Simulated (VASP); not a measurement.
# HfH2F2 (I4/mmm) in VASP: a series of runs

HfH2F2 is run at these levels: PBE; tasks: single point, relaxation of cell and atoms.

Program: VASP 6.6.1. These are calculated values, not measurements. Logs are shortened: lines on timing, memory, paths and dates and some standing lists are left out, and cuts for length are marked.

## 1. The cell of the first run

Symmetry: I4/mmm, No. 139, tetragonal system. Conventional cell: a = 4.434 Å, b = 4.434 Å, c = 6.040 Å, α = 90.00°, β = 90.00°, γ = 90.00°. Hf (site symmetry 4/mmm) has 2 F at 1.92 Å within 2.5 Å. H (site symmetry -4m2) has 4 F at 2.25 Å and 4 Hf at 2.68 Å and 6 H at 3.02 to 3.14 Å within 3.2 Å. Within 2.5 Å of F (site symmetry 4mm) lie 1 Hf at 1.92 Å and 1 F at 2.20 Å and 4 H at 2.25 Å.

The cell was generated, and may not be a known phase.

## 2. Single point, PBE

File INCAR:

```
PREC = Accurate
ENCUT = 520
EDIFF = 1E-6
ISMEAR = 0
SIGMA = 0.1
LREAL = F
LASPH = T
NELM = 60
ALGO = Normal
ISIF = 2
LWAVE = F
LCHARG = T
GGA = PE
LELF = T
LVHAR = T
NBANDS = 21
```

File KPOINTS:

```
Automatic mesh
0
Gamma
  12 12 12
```

File POSCAR:

```
HfH2F2
1.0
   -2.2171882448      2.2171882448      3.0201882003
    2.2171882448     -2.2171882448      3.0201882003
    2.2171882448      2.2171882448     -3.0201882003
Hf H F
1 2 2
Direct
    0.0000000000      0.0000000000      0.0000000000
    0.7500000000      0.2500000000      0.5000000000
    0.2500000000      0.7500000000      0.5000000000
    0.3177644690      0.3177644690      0.0000000000
    0.6822355310      0.6822355310      0.0000000000
```

Potentials or basis: VASP PAW PBE potentials, release 64 (Hf_pv, H, F).

The run is started by

```console
$ cat potpaw_PBE.64/Hf_pv/POTCAR potpaw_PBE.64/H/POTCAR potpaw_PBE.64/F/POTCAR > POTCAR
$ mpirun -np 1 vasp_std > vasp.out
```

OUTCAR:

```text
PREC = Accurate
   ENCUT = 520
   EDIFF = 1E-6
   ISMEAR = 0
   LREAL = F
   LASPH = T
   NELM = 60
   ISIF = 2
   GGA = PE

 ion  position               nearest neighbor table
   1  0.000  0.000  0.000-   4 1.92   5 1.92
   2  0.750  0.250  0.500-
   3  0.250  0.750  0.500-
   4  0.318  0.318  0.000-   1 1.92
   5  0.682  0.682  0.000-   1 1.92

  LATTYP: Found a body centered tetragonal cell.
 ALAT       =     4.4343764896
 C/A-ratio  =     1.3621704009

  Lattice vectors:

 A1 = (  -2.2171882448,   2.2171882448,   3.0201882003)
 A2 = (   2.2171882448,  -2.2171882448,   3.0201882003)
 A3 = (   2.2171882448,   2.2171882448,  -3.0201882003)

Analysis of symmetry for initial positions (statically):
=====================================================================
 Subroutine PRICEL returns:
 Original cell was already a primitive cell.

 Routine SETGRP: Setting up the symmetry group for a
 body centered tetragonal supercell.

 Subroutine GETGRP returns: Found 16 space group operations
 (whereof 16 operations were pure point group operations)
 out of a pool of 16 trial point group operations.

The static configuration has the point symmetry D_4h.

Analysis of symmetry for dynamics (positions and initial velocities):
=====================================================================
 Subroutine PRICEL returns:
 Original cell was already a primitive cell.

 Routine SETGRP: Setting up the symmetry group for a
 body centered tetragonal supercell.

 Subroutine GETGRP returns: Found 16 space group operations
 (whereof 16 operations were pure point group operations)
 out of a pool of 16 trial point group operations.

The dynamic configuration has the point symmetry D_4h.

 Subroutine INISYM returns: Found 16 space group operations
 (whereof 16 operations are pure point group operations),
 and found     1 'primitive' translations

----------------------------------------------------------------------------------------

                                     Primitive cell

  volume of cell :      59.3881

  direct lattice vectors                    reciprocal lattice vectors
    -2.217188245  2.217188245  3.020188200     0.000000000  0.225510847  0.165552597
     2.217188245 -2.217188245  3.020188200     0.225510847  0.000000000  0.165552597
[... 90 lines left out ...]
   NELM   =     60;   NELMIN=  2; NELMDL= -5     # of ELM steps
   EDIFF  = 0.1E-05   stopping-criterion for ELM
   LREAL  =      F    real-space projection
   EDIFFG = 0.1E-04   stopping-criterion for IOM
   NSW    =      0    number of steps for IOM
   IBRION =     -1    ionic relax: 0-MD 1-quasi-New 2-CG
   NFREE  =      0    steps in history (QN), initial steepest desc. (CG)
   ISIF   =      2    stress and relaxation
   ISYM   =      2    0-nonsym 1-usesym 2-fastsym
   POTIM  = 0.5000    time-step for ionic-motion
   TEBEG  =    0.0;   TEEND  =   0.0 temperature during run
   PSTRESS=    0.0 pullay stress
   NELECT =      26.0000    total number of electrons
   NUPDOWN=      -1.0000    fix difference up-down
   EMIN   =  10.00;   EMAX   =-10.00  energy-range for DOS
   EFERMI =   0.00;   METHOD = LEGACY
   ISMEAR =     0;   SIGMA  =   0.10  broadening in eV -4-tet -1-fermi 0-gaus
   EFERMI_NEDOS =   21; number of points for ismear=-14 and -15
   IALGO  =     38    algorithm
   IMIX   =      4    mixing-type and parameters
     AMIX     =   0.40;   BMIX     =  1.00
     AMIX_MAG =   1.60;   BMIX_MAG =  1.00
  volume/ion in A,a.u.               =      11.88        80.15
  Fermi-wavevector in a.u.,A,eV,Ry     =   1.243081  2.349083 21.024421  1.545251
  Thomas-Fermi vector in A             =   2.377408
   LORBIT       =      0    0 simple, 1 ext, 2 COOP (PROOUT), +10 PAW based schemes
   GGA     = PE    functional components
   LHFCALC =     F    Hartree Fock is set to
   AEXX    =    0.0000 exact exchange contribution
   IVDW    =     0    specifies the selected vdW correction
   LEPSILON=     F    determine dielectric tensor
   LRPA    =     F    only Hartree local field effects (RPA)
 non-spin polarized calculation
 Gauss-broadening in eV      SIGMA  =   0.10
  energy-cutoff  :      520.00
  volume of cell :       59.39
 maximum number of plane-waves:      1620
   NGX = 17   NGY = 17   NGZ = 17

 number of electron      26.0000004 magnetization

 Free energy of the ion-electron system (eV)
  ---------------------------------------------------
  ext. energy  EPLUGINS =         0.00000000
  ---------------------------------------------------
  free energy    TOTEN  =       -24.10803324 eV

  energy without entropy =      -24.10477297  energy(sigma->0) =      -24.10640310

 E-fermi :   2.1082     XC(G=0):  -9.6247

 val. band max:        2.1024777268   @ k =  -0.4167   0.3333  -0.0000
 cond. band min:       2.1109203880   @ k =  -0.3333   0.3333   0.0000
 fundamental gap:      0.0084426612
 Fermi energy:         2.1081908759

 k-point     1 :       0.0000    0.0000    0.0000
  band No.  band energies     occupation
      1     -31.2950      2.00000
      2     -31.1177      2.00000
      3     -31.1177      2.00000
      4     -22.4571      2.00000
      5     -20.9134      2.00000
      6      -5.6662      2.00000
[... 565 lines left out ...]
     20      10.6963      0.00000
     21      10.9999      0.00000

 [... further k-points ...]

------------------------ aborting loop because EDIFF is reached ----------------------------------------

  FORCE on cell =-STRESS in cart. coord.  units (eV):
  Direction    XX          YY          ZZ          XY          YZ          ZX
  --------------------------------------------------------------------------------------
  -------------------------------------------------------------------------------------
  Total       -0.2023653     -0.2023653     -0.8856527      0.0000000      0.0000000      0.0000000
  in kB       -5.4594318     -5.4594318    -23.8932326      0.0000000      0.0000000      0.0000000
  external PRESSURE =     -11.6040321 kB  Pullay stress =       0.0000000 kB

 VOLUME and BASIS-vectors are now :
 -----------------------------------------------------------------------------
  energy-cutoff  :      520.00
  volume of cell :       59.39
      direct lattice vectors                 reciprocal lattice vectors
    -2.217188245  2.217188245  3.020188200     0.000000000  0.225510847  0.165552597
     2.217188245 -2.217188245  3.020188200     0.225510847  0.000000000  0.165552597
     2.217188245  2.217188245 -3.020188200     0.225510847  0.225510847  0.000000000

 POSITION                                       TOTAL-FORCE (eV/Angst)
 -----------------------------------------------------------------------------------
      0.00000      0.00000      0.00000        -0.000000     -0.000000     -0.000000
      0.00000      2.21719      1.51009        -0.000000     -0.000000     -0.000000
      2.21719      0.00000      1.51009        -0.000000     -0.000000      0.000000
      0.00000      0.00000      1.91942        -0.000000     -0.000000     -0.198655
      0.00000      0.00000      4.12096         0.000000      0.000000      0.198655
 -----------------------------------------------------------------------------------
    total drift:                               -0.000000      0.000000     -0.000000

  FREE ENERGIE OF THE ION-ELECTRON SYSTEM (eV)
  ---------------------------------------------------
  free  energy   TOTEN  =       -24.1080332404 eV

  energy  without entropy=      -24.1047729691  energy(sigma->0) =      -24.10640310
```

OSZICAR:

```text
N       E                     dE             d eps       ncg     rms          rms(c)
DAV:   1     0.128721246711E+03    0.12872E+03   -0.14154E+04  6854   0.115E+03
DAV:   2    -0.223778005027E+02   -0.15110E+03   -0.14523E+03  8518   0.285E+02
DAV:   3    -0.299289393415E+02   -0.75511E+01   -0.75194E+01  8116   0.574E+01
DAV:   4    -0.299826223709E+02   -0.53683E-01   -0.53676E-01  7838   0.554E+00
DAV:   5    -0.299831259602E+02   -0.50359E-03   -0.50356E-03  8457   0.499E-01    0.410E+01
DAV:   6    -0.244494917071E+02    0.55336E+01   -0.13130E+01  7166   0.282E+01    0.335E+01
DAV:   7    -0.241241017434E+02    0.32539E+00   -0.15078E+00  8149   0.736E+00    0.222E+01
DAV:   8    -0.241273453308E+02   -0.32436E-02   -0.27500E-01  8178   0.390E+00    0.156E+00
DAV:   9    -0.241116936845E+02    0.15652E-01   -0.13156E-01  7906   0.258E+00    0.109E+00
DAV:  10    -0.241081324539E+02    0.35612E-02   -0.30802E-02  7747   0.886E-01    0.479E-01
DAV:  11    -0.241080878517E+02    0.44602E-04   -0.11464E-03  8186   0.224E-01    0.162E-01
DAV:  12    -0.241080404293E+02    0.47422E-04   -0.74888E-04  7951   0.127E-01    0.286E-02
DAV:  13    -0.241080352382E+02    0.51911E-05   -0.99020E-05  8041   0.415E-02    0.143E-02
DAV:  14    -0.241080332883E+02    0.19498E-05   -0.90255E-06  7969   0.165E-02    0.524E-03
DAV:  15    -0.241080332404E+02    0.47939E-07   -0.60565E-07  6259   0.497E-03
   1 F= -.24108033E+02 E0= -.24106403E+02  d E =-.326027E-02
```

stdout:

```text
POSCAR found type information on POSCAR HfH F
 POSCAR found :  3 types and       5 ions
 scaLAPACK will be used
 LDA part: xc-table for (Slater+PW92), standard interpolation
 POSCAR, INCAR and KPOINTS ok, starting setup
 FFT: planning ... GRIDC
 FFT: planning ... GRID_SOFT
 FFT: planning ... GRID
 WAVECAR not read
 entering main loop
```

It took 3.7 min on 1 thread of Intel Xeon 8259CL, shared host; peak memory 0.32 GiB.

Results:

```yaml
Free_energy: -24.1080 eV
Pressure: -1.2 GPa
Largest_force: 0.199 eV/Å
Band_gap_on_the_k_mesh: zero (bands 13 and 14 overlap by 0.73 eV)
```

Forces in eV/Å, atoms in the order of the input:
```
Hf   0.000  0.000  0.000
H    0.000  0.000  0.000
H    0.000  0.000  0.000
F    0.000  0.000 -0.199
F    0.000  0.000  0.199
```

Stress tensor (GPa, compression positive):
```
-0.55  0.00  0.00
 0.00 -0.55  0.00
 0.00  0.00 -2.39
```

Caveat: spin-orbit coupling is left out, which moves the levels of the heavy elements.

## 3. Relaxation of cell and atoms, PBE

This run uses another cell than the first one, of 11.78 Å³/atom.

File INCAR:

```
ALGO     = Normal         # electronic algorithm
EDIFF    = 1E-7           # SCF threshold, eV
EDIFFG   = -0.01          # ionic threshold
ENCUT    = 600            # plane-wave cutoff, eV
GGA      = PE             # functional
IBRION   = 2              # ionic algorithm
ISIF     = 3              # what is computed and relaxed
ISMEAR   = 0              # smearing method
LASPH    = True           # aspherical terms in the spheres
LCHARG   = False          # write CHGCAR
LREAL    = False          # projectors in reciprocal space
LWAVE    = False          # write WAVECAR
NELM     = 100            # most SCF steps
NSW      = 100            # ionic steps
PREC     = Accurate       # precision mode
SIGMA    = 0.1            # smearing width, eV
```

File KPOINTS:

```
k-points
0
Gamma
  12 12 12
```

File POSCAR:

```
HfH2F2
1.0
   -2.2087966905      2.2087966905      3.0182871327
    2.2087966905     -2.2087966905      3.0182871327
    2.2087966905      2.2087966905     -3.0182871327
Hf H F
1 2 2
Direct
    0.0000000000      0.0000000000      0.0000000000
    0.7500000000      0.2500000000      0.5000000000
    0.2500000000      0.7500000000      0.5000000000
    0.3180949153      0.3180949153      0.0000000000
    0.6819050847      0.6819050847      0.0000000000
```

Potentials or basis: VASP PAW PBE potentials, release 64 (Hf_pv, H, F).

The run is started by

```console
$ cat potpaw_PBE.64/Hf_pv/POTCAR potpaw_PBE.64/H/POTCAR potpaw_PBE.64/F/POTCAR > POTCAR
$ mpirun -np 1 vasp_std > vasp.out
```

OUTCAR:

```text
EDIFF = 1E-7
   EDIFFG = -0.01
   ENCUT = 600
   GGA = PE
   IBRION = 2
   ISIF = 3
   ISMEAR = 0
   LASPH = True
   LREAL = False
   NELM = 100
   NSW = 100
   PREC = Accurate

 ion  position               nearest neighbor table
   1  0.000  0.000  0.000-   4 1.92   5 1.92
   2  0.750  0.250  0.500-
   3  0.250  0.750  0.500-
   4  0.318  0.318  0.000-   1 1.92
   5  0.682  0.682  0.000-   1 1.92

  LATTYP: Found a body centered tetragonal cell.
 ALAT       =     4.4175933810
 C/A-ratio  =     1.3664848131

  Lattice vectors:

 A1 = (  -2.2087966905,   2.2087966905,   3.0182871327)
 A2 = (   2.2087966905,  -2.2087966905,   3.0182871327)
 A3 = (   2.2087966905,   2.2087966905,  -3.0182871327)

Analysis of symmetry for initial positions (statically):
=====================================================================
 Subroutine PRICEL returns:
 Original cell was already a primitive cell.

 Routine SETGRP: Setting up the symmetry group for a
 body centered tetragonal supercell.

 Subroutine GETGRP returns: Found 16 space group operations
 (whereof 16 operations were pure point group operations)
 out of a pool of 16 trial point group operations.

The static configuration has the point symmetry D_4h.

Analysis of symmetry for dynamics (positions and initial velocities):
=====================================================================
 Subroutine PRICEL returns:
 Original cell was already a primitive cell.

 Routine SETGRP: Setting up the symmetry group for a
 body centered tetragonal supercell.

 Subroutine GETGRP returns: Found 16 space group operations
 (whereof 16 operations were pure point group operations)
 out of a pool of 16 trial point group operations.

The dynamic configuration has the point symmetry D_4h.

 Subroutine INISYM returns: Found 16 space group operations
 (whereof 16 operations are pure point group operations),
 and found     1 'primitive' translations

[... 131 lines left out ...]
 conjugate gradient relaxation of ions
 non-spin polarized calculation
 Gauss-broadening in eV      SIGMA  =   0.10
  energy-cutoff  :      600.00
  volume of cell :       58.90
 maximum number of plane-waves:      1996
   NGX = 17   NGY = 17   NGZ = 17

--------------------------------------- Ionic step        1  -------------------------------------------

 number of electron      26.0000001 magnetization

 Free energy of the ion-electron system (eV)
  ---------------------------------------------------
  ext. energy  EPLUGINS =         0.00000000
  ---------------------------------------------------
  free energy    TOTEN  =       -24.11327695 eV

  energy without entropy =      -24.10999510  energy(sigma->0) =      -24.11163603

------------------------ aborting loop because EDIFF is reached ----------------------------------------

  FORCE on cell =-STRESS in cart. coord.  units (eV):
  Direction    XX          YY          ZZ          XY          YZ          ZX
  --------------------------------------------------------------------------------------
  -------------------------------------------------------------------------------------
  Total       -0.0887228     -0.0887228     -0.8332246      0.0000000      0.0000000     -0.0000000
  in kB       -2.4133134     -2.4133134    -22.6642129      0.0000000      0.0000000     -0.0000000
  external PRESSURE =      -9.1636132 kB  Pullay stress =       0.0000000 kB
[... 65 lines left out ...]
--------------------------------------- Ionic step        3  -------------------------------------------

 number of electron      26.0000000 magnetization

 Free energy of the ion-electron system (eV)
  ---------------------------------------------------
  ext. energy  EPLUGINS =         0.00000000
  ---------------------------------------------------
  free energy    TOTEN  =       -24.11508385 eV

  energy without entropy =      -24.11185905  energy(sigma->0) =      -24.11347145

 E-fermi :   2.1990     XC(G=0):  -9.6739

 val. band max:        2.1939381326   @ k =  -0.4167   0.4167   0.0833
 cond. band min:       2.2009604784   @ k =  -0.3333   0.3333   0.0000
 fundamental gap:      0.0070223458
 Fermi energy:         2.1989667362

 k-point     1 :       0.0000    0.0000    0.0000
  band No.  band energies     occupation
      1     -31.2166      2.00000
      2     -31.0045      2.00000
      3     -31.0045      2.00000
      4     -22.4426      2.00000
      5     -20.8482      2.00000
      6      -5.6517      2.00000
[... 457 lines left out ...]
      4     -22.2045      2.00000
      5     -21.0798      2.00000
      6      -5.1163      2.00000
[... 9 lines left out ...]
     16       3.9474      0.00000
     17       4.6025      0.00000

 [... further k-points ...]

------------------------ aborting loop because EDIFF is reached ----------------------------------------

  FORCE on cell =-STRESS in cart. coord.  units (eV):
  Direction    XX          YY          ZZ          XY          YZ          ZX
  --------------------------------------------------------------------------------------
  -------------------------------------------------------------------------------------
  Total       -0.0166416     -0.0166416      0.0024821      0.0000000     -0.0000000      0.0000000
  in kB       -0.4541080     -0.4541080      0.0677313      0.0000000     -0.0000000      0.0000000
  external PRESSURE =      -0.2801616 kB  Pullay stress =       0.0000000 kB
[... 20 lines left out ...]
  FREE ENERGIE OF THE ION-ELECTRON SYSTEM (eV)
  ---------------------------------------------------
  free  energy   TOTEN  =       -24.1150838454 eV

  energy  without entropy=      -24.1118590463  energy(sigma->0) =      -24.11347145

 reached required accuracy - stopping structural energy minimisation
```

OSZICAR:

```text
N       E                     dE             d eps       ncg     rms          rms(c)
[... 30 lines left out ...]
DAV:   2    -0.241167616841E+02    0.54691E-02   -0.45053E-02  5797   0.189E+00    0.149E+00
DAV:   3    -0.241154277812E+02    0.13339E-02   -0.73624E-03  5956   0.549E-01    0.637E-01
DAV:   4    -0.241151035172E+02    0.32426E-03   -0.13287E-03  6648   0.270E-01    0.128E-01
DAV:   5    -0.241150869765E+02    0.16541E-04   -0.19180E-04  7118   0.917E-02    0.285E-02
DAV:   6    -0.241150845798E+02    0.23967E-05   -0.10512E-05  7014   0.262E-02    0.185E-02
DAV:   7    -0.241150840005E+02    0.57933E-06   -0.12022E-06  6067   0.106E-02    0.413E-03
DAV:   8    -0.241150838439E+02    0.15666E-06   -0.60068E-07  6513   0.506E-03    0.205E-03
DAV:   9    -0.241150838454E+02   -0.14993E-08   -0.38295E-08  2875   0.153E-03
   3 F= -.24115084E+02 E0= -.24113471E+02  d E =-.180689E-02
```

Run time: 11 min. Hardware: 1 thread of Intel Xeon 8259CL, shared host; peak memory 0.37 GiB.

Results:

```yaml
Free_energy: -24.1151 eV
Relaxed_volume: 11.74 Å³/atom
Relaxed_cell: a = 4.338 Å, b = 4.338 Å, c = 4.338 Å, α = 118.79°, β = 118.79°, γ = 92.10°
Space_group_after_relaxing_to_0.1_Å: I4/mmm (No. 139)
Energy_gained_by_relaxing: 0.4 meV/atom
Ionic_steps: 3
Pressure_after_relaxing: 0.0 GPa
Band_gap_on_the_k_mesh: zero (bands 13 and 14 overlap by 0.74 eV)
```

The path:
```tsv
step	energy change (eV)	largest force (eV/Å)	pressure (GPa)	volume (Å³)
1	0.0000	0.2063	-0.92	58.90
2	0.0062	0.4577	1.91	58.33
3	-0.0018	0.0016	-0.03	58.71
```

Final structure:
```xyz
5
Lattice="-2.2082 2.2082 3.0104 2.2082 -2.2082 3.0104 2.2082 2.2082 -3.0104" Properties=species:S:1:pos:R:3 pbc="T T T"
Hf    0.0000    0.0000    0.0000
H     0.0000    2.2082    1.5052
H     2.2082    0.0000    1.5052
F     0.0000    0.0000    1.9120
F     0.0000    0.0000    4.1088
```

Caveat: spin-orbit coupling is left out, which moves the levels of the heavy elements.
